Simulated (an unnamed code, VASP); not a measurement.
YN: VASP beside the unnamed code

```
CELL_PARAMETERS angstrom
0.00000 2.45262 2.42139
2.45262 0.00000 2.42139
2.45262 2.45262 0.00000
ATOMIC_POSITIONS crystal
Y 0.00000 0.00000 0.00000
N 0.50000 0.50000 0.50000
```

Change from the starting cell: strained cell.

Alike in both runs: functional PBEsol; k mesh 10 × 10 × 10; occupations gaussian, width 0.01 eV; no spin polarisation.

The unnamed code relaxed the structure, and its values are those at the end. VASP's run is a single point on that final structure, the one shown.

|  | VASP | unnamed code |
| --- | --- | --- |
| version | VASP 6.6.1 | unnamed code |
| potentials or method | VASP PAW PBE potentials, release 64 (Y_sv, N), cutoff 600 eV | scalar-relativistic, plane waves, PAW |
| valence electrons in the cell | 16 | 16 |

```csv
,VASP,unnamed code,unnamed code less VASP
gap on the k mesh at the Fermi level (eV),0.04,0.04,+0.001
least direct gap on the mesh (eV),0.46,0.46,+0.002
pressure (GPa),-3.0,-2.8,+0.22
```

VASP's potentials were made for PBE, not for PBEsol, and the unnamed code warns of the same on its side. The unnamed code's warnings: stress scf threshold loose.

How long it took:

|  | VASP | unnamed code |
| --- | --- | --- |
| wall time | not given | 0.91 s |
| run on | 1 core | 4 threads |
| processor | Intel Xeon 6975P-C (Granite Rapids) | Arm Neoverse V1 |
| launch command | `mpirun -np 1 vasp_std > vasp.out` | `dft run input.yaml --threads 4 --pin off --max-ram 10240MiB --backend cpu --events-out ev --progress --plain --runs-dir out` |

Each time is that of a single run on a host shared with other jobs, which can slow it. The unnamed code's time covers its whole relaxation. The unnamed code was a development build.
